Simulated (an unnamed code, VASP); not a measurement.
Two plane-wave programs on ZnS

```
CELL_PARAMETERS angstrom
3.89767 0.00000 0.00000
-1.94884 3.37548 0.00000
0.00000 0.00000 6.38349
ATOMIC_POSITIONS crystal
Zn 0.33333 0.66667 0.00000
Zn 0.66667 0.33333 0.50000
S 0.33333 0.66667 0.37480
S 0.66667 0.33333 0.87480
```

Change from the starting cell: volume scaled by 1.06, ions relaxed.

Alike in both runs: functional PBE; k mesh 13 × 13 × 7; occupations fermi-dirac, width 0.02 eV; no spin polarisation.

The unnamed code relaxed the structure, and its values are those at the end. VASP's run is a single point on that final structure, the one shown.

|  | VASP | unnamed code |
| --- | --- | --- |
| version | VASP 6.6.1 | unnamed code |
| potentials or method | VASP PAW PBE potentials, release 64 (Zn, S) | plane-wave PAW, scalar-relativistic |
| plane-wave cutoff (eV) | 520 | 420 |
| valence electrons in the cell | 36 | 36 |

```csv
,VASP,unnamed code,unnamed code less VASP
gap on the k mesh at the Fermi level (eV),1.91,1.91,-0.002
pressure (GPa),-2.4,-2.5,-0.12
```

The unnamed code's warnings: stress scf threshold loose.

How long it took:

|  | unnamed code | VASP |
| --- | --- | --- |
| wall time | 17 s | not given |
| run on | 1 thread | 1 core |
| processor | Intel Xeon 6975P-C (Granite Rapids) | AMD EPYC 9R45 (Zen 5) |
| launch command | `dft run input.yaml --threads 1 --pin off --max-ram 3072MiB --backend cpu --events-out ev --progress --plain --runs-dir out` | `mpirun -np 1 vasp_std > vasp.out` |

Each run was timed once on a host shared with other jobs, which can slow it. The unnamed code's time covers its whole relaxation, of 2 steps. The unnamed code was a development build.
